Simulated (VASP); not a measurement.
# Zn2C (I4/mmm) in VASP: notebook

The runs below take Zn2C through single point, with PBE, r2SCAN.

Program: VASP 6.6.1. These are calculated values, not measurements. Logs are shortened: lines on timing, memory, paths and dates and some standing lists are left out, and cuts for length are marked.

### Step 1. The cell of the first run

The structure is tetragonal, space group I4/mmm (No. 139). The conventional cell has a = 3.817 Å, b = 3.817 Å, c = 5.068 Å, α = 90.00°, β = 90.00°, γ = 90.00°. Within 3.0 Å of C (site symmetry 4/mmm) lie 8 Zn at 2.29 Å. Within 3.0 Å of Zn (site symmetry -4m2) lie 4 C at 2.29 Å and 6 Zn at 2.53 to 2.70 Å.

### Step 2. Single point, PBE (epitaxial xy strain +4.7%)

Contents of INCAR:

```
PREC = Accurate ; ENCUT = 600
EDIFF = 1E-6 ; ISMEAR = -1
SIGMA = 0.02 ; LREAL = F
LASPH = T ; NELM = 120
ALGO = Normal ; ISIF = 2
LWAVE = F ; LCHARG = T
GGA = PE ; LELF = T
LVHAR = T ; NBANDS = 21
GGA_COMPAT = F
```

Contents of KPOINTS:

```
Automatic mesh
0
Gamma
  8 8 8
```

Contents of POSCAR:

```
Zn2C
1.0
    0.0000000000      2.6991126314      2.5337605148
    2.6991126314      0.0000000000      2.5337605148
    2.6991126314      2.6991126314      0.0000000000
C Zn
1 2
Direct
    0.0000000000      0.0000000000      0.0000000000
    0.2500000000      0.2500000000      0.2500000000
    0.7500000000      0.7500000000      0.7500000000
```

Potentials or basis: VASP PAW PBE potentials, release 64 (C, Zn).

Run with:

```bash
$ cat potpaw_PBE.64/C/POTCAR potpaw_PBE.64/Zn/POTCAR > POTCAR
$ mpirun -np 1 vasp_std > vasp.out
```

OUTCAR:

```text
PREC = Accurate
   ENCUT = 600
   EDIFF = 1E-6
   ISMEAR = -1
   LREAL = F
   LASPH = T
   NELM = 120
   ISIF = 2
   GGA = PE

 ion  position               nearest neighbor table
   1  0.000  0.000  0.000-   3 2.29   3 2.29   3 2.29   2 2.29   3 2.29   2 2.29   2 2.29   2 2.29

   2  0.250  0.250  0.250-   1 2.29   1 2.29   1 2.29   1 2.29   3 2.53   3 2.53   3 2.70   3 2.70
                             3 2.70   3 2.70
   3  0.750  0.750  0.750-   1 2.29   1 2.29   1 2.29   1 2.29   2 2.53   2 2.53   2 2.70   2 2.70
                             2 2.70   2 2.70

  LATTYP: Found a body centered tetragonal cell.
 ALAT       =     3.8171216897
 C/A-ratio  =     1.3275764939

  Lattice vectors:

 A1 = (   0.0000000000,  -2.6991126314,  -2.5337605148)
 A2 = (   0.0000000000,   2.6991126314,  -2.5337605148)
 A3 = (   2.6991126314,   0.0000000000,   2.5337605148)

Analysis of symmetry for initial positions (statically):
=====================================================================
 Subroutine PRICEL returns:
 Original cell was already a primitive cell.

 Routine SETGRP: Setting up the symmetry group for a
 body centered tetragonal supercell.

 Subroutine GETGRP returns: Found 16 space group operations
 (whereof 16 operations were pure point group operations)
 out of a pool of 16 trial point group operations.

The static configuration has the point symmetry D_4h.

Analysis of symmetry for dynamics (positions and initial velocities):
=====================================================================
 Subroutine PRICEL returns:
 Original cell was already a primitive cell.

 Routine SETGRP: Setting up the symmetry group for a
 body centered tetragonal supercell.

 Subroutine GETGRP returns: Found 16 space group operations
 (whereof 16 operations were pure point group operations)
 out of a pool of 16 trial point group operations.

The dynamic configuration has the point symmetry D_4h.

 Subroutine INISYM returns: Found 16 space group operations
 (whereof 16 operations are pure point group operations),
 and found     1 'primitive' translations

----------------------------------------------------------------------------------------

                                     Primitive cell

  volume of cell :      36.9179

  direct lattice vectors                    reciprocal lattice vectors
     0.000000000  2.699112631  2.533760515    -0.185246067  0.185246067  0.197335146
     2.699112631  0.000000000  2.533760515     0.185246067 -0.185246067  0.197335146
     2.699112631  2.699112631  0.000000000     0.185246067  0.185246067 -0.197335146

  length of vectors
     3.702046913  3.702046913  3.817121690     0.327983796  0.327983796  0.327983796

  position of ions in fractional coordinates (direct lattice)
     0.000000000  0.000000000  0.000000000
     0.250000000  0.250000000  0.250000000
     0.750000000  0.750000000  0.750000000

  ion indices of the primitive-cell ions
   primitive index   ion index
                 1           1
                 2           2
                 3           3

----------------------------------------------------------------------------------------

 KPOINTS: Automatic mesh

Automatic generation of k-mesh.
 Grid dimensions read from file:
 generate k-points for:    8    8    8

 Generating k-lattice:

  Cartesian coordinates                     Fractional coordinates (reciprocal lattice)
    -0.023155758  0.023155758  0.024666893     0.125000000 -0.000000000  0.000000000
     0.023155758 -0.023155758  0.024666893    -0.000000000  0.125000000  0.000000000
     0.023155758  0.023155758 -0.024666893     0.000000000  0.000000000  0.125000000

  Length of vectors
     0.040997975  0.040997975  0.040997975

  Shift w.r.t. Gamma in fractional coordinates (k-lattice)
     0.000000000  0.000000000  0.000000000

 Subroutine IBZKPT returns following result:
 ===========================================

 Found     59 irreducible k-points:

 Following reciprocal coordinates:
            Coordinates               Weight
  0.000000  0.000000  0.000000      1.000000
  0.125000 -0.000000  0.000000      8.000000
  0.250000 -0.000000  0.000000      8.000000
  0.375000 -0.000000  0.000000      8.000000
  0.500000 -0.000000  0.000000      4.000000
  0.125000  0.125000  0.000000      2.000000
[... 16 lines left out ...]
  0.250000 -0.000000  0.125000     16.000000
  0.375000 -0.000000  0.125000     16.000000
 [... further k-points ...]
   k-points           NKPTS =     59   k-points in BZ     NKDIM =     59   number of bands    NBANDS=     21
   number of dos      NEDOS =    301   number of ions     NIONS =      3
   total plane-waves  NPLWV =  27000
   dimension x,y,z NGX =    30 NGY =   30 NGZ =   30
   dimension x,y,z NGXF=    60 NGYF=   60 NGZF=   60
   ions per type =               1   2
   NGX,Y,Z   is equivalent  to a cutoff of  13.47, 13.47, 13.07 a.u.
   NGXF,Y,Z  is equivalent  to a cutoff of  26.94, 26.94, 26.13 a.u.
 SYSTEM =  unknown system
   PREC   = accura    normal or accurate (medium, high low for compatibility)
   ISTART =      0    job   : 0-new  1-cont  2-samecut
   ICHARG =      2    charge: 1-file 2-atom 10-const
   ISPIN  =      1    spin polarized calculation?
   LNONCOLLINEAR =      F non collinear calculations
   LSORBIT =      F    spin-orbit coupling
   LASPH  =      T    aspherical Exc in radial PAW
   ENCUT  =  600.0 eV  44.10 Ry    6.64 a.u.   7.39  7.39  7.62*2*pi/ulx,y,z
   NELM   =    120;   NELMIN=  2; NELMDL= -5     # of ELM steps
   EDIFF  = 0.1E-05   stopping-criterion for ELM
   LREAL  =      F    real-space projection
   EDIFFG = 0.1E-04   stopping-criterion for IOM
   NSW    =      0    number of steps for IOM
   IBRION =     -1    ionic relax: 0-MD 1-quasi-New 2-CG
   NFREE  =      0    steps in history (QN), initial steepest desc. (CG)
   ISIF   =      2    stress and relaxation
   ISYM   =      2    0-nonsym 1-usesym 2-fastsym
   POTIM  = 0.5000    time-step for ionic-motion
   TEBEG  =    0.0;   TEEND  =   0.0 temperature during run
   PSTRESS=    0.0 pullay stress
   NELECT =      28.0000    total number of electrons
   NUPDOWN=      -1.0000    fix difference up-down
   EMIN   =  10.00;   EMAX   =-10.00  energy-range for DOS
   EFERMI =   0.00;   METHOD = LEGACY
   ISMEAR =    -1;   SIGMA  =   0.02  broadening in eV -4-tet -1-fermi 0-gaus
   EFERMI_NEDOS =   21; number of points for ismear=-14 and -15
   IALGO  =     38    algorithm
   IMIX   =      4    mixing-type and parameters
     AMIX     =   0.40;   BMIX     =  1.00
     AMIX_MAG =   1.60;   BMIX_MAG =  1.00
  volume/ion in A,a.u.               =      12.31        83.04
  Fermi-wavevector in a.u.,A,eV,Ry     =   1.492960  2.821286 30.326448  2.228931
  Thomas-Fermi vector in A             =   2.605422
   LORBIT       =      0    0 simple, 1 ext, 2 COOP (PROOUT), +10 PAW based schemes
   GGA     = PE    functional components
   LHFCALC =     F    Hartree Fock is set to
   AEXX    =    0.0000 exact exchange contribution
   IVDW    =     0    specifies the selected vdW correction
   LEPSILON=     F    determine dielectric tensor
   LRPA    =     F    only Hartree local field effects (RPA)
 non-spin polarized calculation
  energy-cutoff  :      600.00
  volume of cell :       36.92
 maximum number of plane-waves:      1246
 NGX is ok and might be reduce to    30

 number of electron      27.9999984 magnetization

 Free energy of the ion-electron system (eV)
  ---------------------------------------------------
  ext. energy  EPLUGINS =         0.00000000
  ---------------------------------------------------
  free energy    TOTEN  =        -9.18238494 eV

  energy without entropy =       -9.18238338  energy(sigma->0) =       -9.18238416

 E-fermi :   4.0771     XC(G=0): -11.6838

 val. band max:        3.9116360172   @ k =   0.0000   0.0000   0.0000
 cond. band min:       4.2128802473   @ k =   0.0000   0.0000   0.0000
 fundamental gap:      0.3012442301
 Fermi energy:         4.0771457848

 k-point     1 :       0.0000    0.0000    0.0000
  band No.  band energies     occupation
      1      -9.3828      2.00000
      2      -4.4321      2.00000
      3      -4.4321      2.00000
      4      -4.3220      2.00000
      5      -4.2249      2.00000
      6      -4.1363      2.00000
[... 13 lines left out ...]
     20      14.1605      0.00000
     21      14.1605      0.00000

 k-point     2 :       0.1250   -0.0000    0.0000
  band No.  band energies     occupation
      1      -9.1926      2.00000
      2      -4.4245      2.00000
      3      -4.3818      2.00000
      4      -4.2818      2.00000
      5      -4.1787      2.00000
      6      -4.0920      2.00000
[... 13 lines left out ...]
     20      13.3905      0.00000
     21      14.1529      0.00000

 k-point     3 :       0.2500   -0.0000    0.0000
  band No.  band energies     occupation
      1      -8.6687      2.00000
      2      -4.3782      2.00000
      3      -4.2452      2.00000
      4      -4.1860      2.00000
      5      -4.0195      2.00000
      6      -3.9621      2.00000
[... 13 lines left out ...]
     20      13.2671      0.00000
     21      13.9238      0.00000
[... 457 lines left out ...]
 k-point    23 :       0.2500   -0.0000    0.1250
  band No.  band energies     occupation
      1      -8.7348      2.00000
      2      -4.5551      2.00000
      3      -4.2361      2.00000
      4      -4.1786      2.00000
      5      -3.9986      2.00000
      6      -3.9540      2.00000
[... 13 lines left out ...]
     20      14.3223      0.00000
     21      15.7247      0.00000

 k-point    24 :       0.3750   -0.0000    0.1250
  band No.  band energies     occupation
      1      -8.1092      2.00000
      2      -4.4595      2.00000
      3      -4.1056      2.00000
      4      -3.9920      2.00000
      5      -3.8201      2.00000
      6      -3.7841      2.00000
[... 13 lines left out ...]
     20      13.8398      0.00000
     21      15.6878      0.00000

 [... further k-points ...]

------------------------ aborting loop because EDIFF is reached ----------------------------------------

  FORCE on cell =-STRESS in cart. coord.  units (eV):
  Direction    XX          YY          ZZ          XY          YZ          ZX
  --------------------------------------------------------------------------------------
  -------------------------------------------------------------------------------------
  Total       -2.0499566     -2.0499566      1.0019125      0.0000000      0.0000000      0.0000000
  in kB      -88.9646906    -88.9646906     43.4813277      0.0000000      0.0000000      0.0000000
  external PRESSURE =     -44.8160178 kB  Pullay stress =       0.0000000 kB

 VOLUME and BASIS-vectors are now :
 -----------------------------------------------------------------------------
  energy-cutoff  :      600.00
  volume of cell :       36.92
      direct lattice vectors                 reciprocal lattice vectors
     0.000000000  2.699112631  2.533760515    -0.185246067  0.185246067  0.197335146
     2.699112631  0.000000000  2.533760515     0.185246067 -0.185246067  0.197335146
     2.699112631  2.699112631  0.000000000     0.185246067  0.185246067 -0.197335146

 POSITION                                       TOTAL-FORCE (eV/Angst)
 -----------------------------------------------------------------------------------
      0.00000      0.00000      0.00000         0.000000      0.000000      0.000000
      1.34956      1.34956      1.26688         0.000000      0.000000      0.000000
      4.04867      4.04867      3.80064        -0.000000     -0.000000     -0.000000
 -----------------------------------------------------------------------------------
    total drift:                               -0.000000      0.000000      0.000000

  FREE ENERGIE OF THE ION-ELECTRON SYSTEM (eV)
  ---------------------------------------------------
  free  energy   TOTEN  =        -9.1823849426 eV

  energy  without entropy=       -9.1823833768  energy(sigma->0) =       -9.18238416
```

Wall time 50 s (1 thread of Intel Xeon 8259CL, shared host); peak memory 0.2 GiB.

Results:

* Free energy: -9.1824 eV
* Pressure: -4.5 GPa
* Band gap on the k mesh: 0.30 eV

Caveat: the cell differs from its parent crystal (epitaxial xy strain +4.7%); the stress differs along the axes, from -9 to 4 GPa; the structure was generated, so it needn't be the stable form of Zn2C. A k mesh can miss the band edges.

### Step 3. Single point, r2SCAN (epitaxial xy strain +4.7%)

POSCAR is that of step 2.

Contents of INCAR.step1:

```
SYSTEM = Zn2C
ALGO = Normal
EDIFF = 1E-5
ENCUT = 660
GGA = PE
GGA_COMPAT = .FALSE.
ISMEAR = -1
LASPH = .TRUE.
LCHARG = .FALSE.
LREAL = .FALSE.
LWAVE = .TRUE.
NBANDS = 21
NELM = 120
PREC = Accurate
SIGMA = 0.02
```

Contents of INCAR.step2:

```
SYSTEM = Zn2C
ALGO = Normal
EDIFF = 1E-6
ENCUT = 660
GGA_COMPAT = .FALSE.
ISIF = 2
ISMEAR = -1
ISTART = 1
LASPH = .TRUE.
LCHARG = .FALSE.
LMIXTAU = .TRUE.
LREAL = .FALSE.
LWAVE = .FALSE.
METAGGA = R2SCAN
NBANDS = 21
NELM = 120
PREC = Accurate
SIGMA = 0.02
```

Contents of KPOINTS:

```
k-points
0
G
  8 8 8
  0 0 0
```

Potentials or basis: VASP PAW PBE potentials, release 64 (C, Zn).

Run with:

```bash
$ cat potpaw_PBE.64/C/POTCAR potpaw_PBE.64/Zn/POTCAR > POTCAR
$ cp INCAR.step1 INCAR
$ mpirun -np 1 vasp_std > vasp.out
$ cp INCAR.step2 INCAR
$ mpirun -np 1 vasp_std > vasp.out
```

OUTCAR:

```text
SYSTEM = Zn2C
   EDIFF = 1E-6
   ENCUT = 660
   ISIF = 2
   ISMEAR = -1
   ISTART = 1
   LASPH = .TRUE.
   LREAL = .FALSE.
   METAGGA = R2SCAN
   NELM = 120
   PREC = Accurate

 ion  position               nearest neighbor table
   1  0.000  0.000  0.000-   3 2.29   3 2.29   3 2.29   2 2.29   3 2.29   2 2.29   2 2.29   2 2.29

   2  0.250  0.250  0.250-   1 2.29   1 2.29   1 2.29   1 2.29   3 2.53   3 2.53   3 2.70   3 2.70
                             3 2.70   3 2.70
   3  0.750  0.750  0.750-   1 2.29   1 2.29   1 2.29   1 2.29   2 2.53   2 2.53   2 2.70   2 2.70
                             2 2.70   2 2.70

  LATTYP: Found a body centered tetragonal cell.
[... 773 lines left out ...]
  --------------------------------------------------------------------------------------
  -------------------------------------------------------------------------------------
  Total       -3.0075855     -3.0075855      0.1042676      0.0000000     -0.0000000      0.0000000
  in kB     -130.5241842   -130.5241842      4.5250391      0.0000000     -0.0000000      0.0000000
  external PRESSURE =     -85.5077765 kB  Pullay stress =       0.0000000 kB

 VOLUME and BASIS-vectors are now :
 -----------------------------------------------------------------------------
  energy-cutoff  :      660.00
  volume of cell :       36.92
      direct lattice vectors                 reciprocal lattice vectors
     0.000000000  2.699112631  2.533760515    -0.185246067  0.185246067  0.197335146
     2.699112631  0.000000000  2.533760515     0.185246067 -0.185246067  0.197335146
     2.699112631  2.699112631  0.000000000     0.185246067  0.185246067 -0.197335146

 POSITION                                       TOTAL-FORCE (eV/Angst)
 -----------------------------------------------------------------------------------
      0.00000      0.00000      0.00000        -0.000000      0.000000     -0.000000
      1.34956      1.34956      1.26688        -0.000000     -0.000000     -0.000000
      4.04867      4.04867      3.80064         0.000000      0.000000      0.000000
 -----------------------------------------------------------------------------------
    total drift:                               -0.000000     -0.000000      0.000000

  FREE ENERGIE OF THE ION-ELECTRON SYSTEM (eV)
  ---------------------------------------------------
  free  energy   TOTEN  =       -25.7006822535 eV

  energy  without entropy=      -25.7006807116  energy(sigma->0) =      -25.70068148
```

It took 2.6 min on 1 thread of Intel Xeon 8259CL, shared host; peak memory 0.22 GiB.

What came out:

| Property | Result |
| --- | --- |
| Free energy | -25.7007 eV |
| Pressure | -8.6 GPa |
| Band gap on the k mesh | 0.30 eV |

Levels at points of the mesh, in eV from the valence-band top:
| k point | band 11 | band 12 | band 13 | band 14 | band 15 | band 16 | band 17 | band 18 |
| --- | --- | --- | --- | --- | --- | --- | --- | --- |
| (0.00, 0.00, 0.00) | -6.87 | -0.10 | 0.00 | 0.00 | 0.30 | 4.11 | 4.83 | 4.83 |
| (0.50, 0.00, 0.00) | -7.11 | -7.09 | -1.19 | -0.83 | 0.80 | 5.13 | 5.97 | 6.37 |
| (0.50, 0.50, 0.00) | -7.00 | -4.83 | -3.71 | -3.71 | 0.87 | 1.00 | 8.17 | 9.39 |
| (0.50, 0.00, 0.50) | -6.91 | -5.49 | -3.36 | -3.22 | 1.40 | 2.13 | 7.46 | 8.66 |

Caveat: the cell differs from its parent crystal (epitaxial xy strain +4.7%); the stress differs along the axes, from -13 to 0 GPa; the structure was generated, so it needn't be the stable form of Zn2C; the PAW data sets were made with another functional, which shifts forces and pressure a little.
